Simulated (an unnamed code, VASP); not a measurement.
## One calculation of Ta, two programs

File INCAR:

```
PREC = Accurate ; ENCUT = 520
EDIFF = 1E-6 ; ISMEAR = 0
SIGMA = 0.15 ; LREAL = F
LASPH = T ; NELM = 80
ALGO = Fast ; ISIF = 2
LWAVE = F ; LCHARG = F
GGA = PS ; NBANDS = 18
```

Contents of KPOINTS:

```
regular mesh
0
Gamma
  24 24 14
```

Contents of POSCAR:

```
Ta
1.0
    3.0883125923      0.0000000000      0.0000000000
   -1.5441562961      2.6745571597      0.0000000000
    0.0000000000      0.0000000000      4.3876483706
Ta
2
Direct
    0.6666666667      0.3333333333      0.7500000000
    0.3333333333      0.6666666667      0.2500000000
```

Input for the unnamed code:

```yaml
crystal:
  lattice:
    - [3.0883125923, 0.0, 0.0]
    - [-1.5441562961, 2.6745571597, 0.0]
    - [0.0, 0.0, 4.3876483706]
  atoms:
    - { symbol: Ta, position: [0.6666666667, 0.3333333333, 0.75] }
    - { symbol: Ta, position: [0.3333333333, 0.6666666667, 0.25] }
basis:
  ecutwfc: 420
kpoints:
  mp_grid: { grid: [24, 24, 14] }
hamiltonian:
  xc: pbesol
scf:
  occupations: { method: gaussian, width: 0.15 }
output:
  forces: true
  stress: true
  eigenvalues: true
```

Alike in both runs: task single point; functional PBEsol; k mesh 24 × 24 × 14; occupations gaussian, width 0.15 eV; no spin polarisation.

```csv
,VASP,unnamed code
version,VASP 6.6.1,unnamed code
potentials or method,"VASP PAW PBE potentials, release 64 (Ta_pv)","scalar-relativistic, plane waves, PAW"
plane-wave cutoff (eV),520,420
valence electrons in the cell,22,26
```

|  | VASP | unnamed code | unnamed code less VASP |
| --- | --- | --- | --- |
| gap on the k mesh at the Fermi level (eV) | none | none | - |
| pressure (GPa) | 1.8 | 1.6 | -0.20 |
| traceless stress, the component that is largest in VASP (GPa) | 5.99 | 5.97 | -0.015 |

VASP's potentials were made for PBE, not for PBEsol. A gap of «none» marks a metal or a gap that the smearing closes. The functional is the same, so the differences come from potentials, cutoffs and numerics. VASP's potentials hold 22 valence electrons a cell and the unnamed code's 26, so a difference there can come from the potentials and not from the codes.

Neither program's run includes spin-orbit coupling.

Cost of the runs:

- unnamed code: 14 s of wall time on 1 thread of an Arm Neoverse V1, started by `dft run input.yaml --threads 1 --pin off --max-ram 2560MiB --backend cpu --events-out ev --progress --plain --runs-dir out`.

Each time is that of a single run on a host shared with other jobs, which can slow it. A time includes anything else that the run computed. The unnamed code was a development build. These times show the scale of the cost.
